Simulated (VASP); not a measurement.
Write the native input for VASP 6.6.1 that does the following.

* Task: electric field gradients
* Functional: PBE
* Potentials or basis: VASP PAW PBE potentials, release 64 (Cu, O)
* Cutoff: 520 eV
* k mesh: 16 × 16 × 16
* Occupations: fermi-dirac, width 0.05 eV
* Spin: no spin polarisation
* Dipole correction: no
* Further INCAR settings: ALGO = Normal; EDIFF = 1e-08; NBANDS = 16

The structure of CuO (zincblende type) lies in POSCAR:

```
CuO
1.0
    0.0000000000      2.3296556555      2.2618016073
    2.3296556555      0.0000000000      2.2618016073
    2.3296556555      2.3296556555      0.0000000000
Cu O
1 1
Direct
    0.0000000000      0.0000000000      0.0000000000
    0.2500000000      0.2500000000      0.2500000000
```

This cell differs from its parent crystal: x and y stretched by +3 %, z held.

These files were run (other wordings do the same):

INCAR

```
SYSTEM = CuO
  PREC = Accurate
  ENCUT = 520
  EDIFF = 1E-8
  ISMEAR = -1
  SIGMA = 0.05
  LREAL = .FALSE.
  LASPH = .TRUE.
  NELM = 60
  ALGO = Normal
  ISIF = 2
  LWAVE = .FALSE.
  LCHARG = .FALSE.
  GGA = PE
  LEFG = .TRUE.
  NBANDS = 16
```

KPOINTS

```
regular mesh
0
G
  16 16 16
  0 0 0
```

Potentials or basis: VASP PAW PBE potentials, release 64 (Cu, O).

Run with:

```bash
$ cat potpaw_PBE.64/Cu/POTCAR potpaw_PBE.64/O/POTCAR > POTCAR
$ mpirun -np 1 vasp_std > vasp.out
```

It gave:

```yaml
Pressure: -6.6 GPa
Band_gap_on_the_k_mesh: zero (an odd number of electrons rules out a gap without spin polarisation)
Largest_electric_field_gradient_by_atom: Cu -3.3; O -1.6 V/Å²
```

Caveat: the cell differs from its parent crystal (x and y stretched by +3 %, z held); the cell stands under tension; without QUAD_EFG the Cq values of the log hold for a quadrupole moment of 1 mb, not for the nuclei; an odd number of electrons without spin polarisation forces a metal; a magnetic or distorted state may lie lower; semilocal functionals often make such compounds metallic where correlation or magnetic order opens a gap, which also shifts bond lengths.

Wall time 3.5 min on 1 thread of Intel(R) Xeon(R) Platinum 8259CL CPU @ 2.50GHz (Skylake/Cascade Lake) (shared host), peak memory 0.25 GiB.
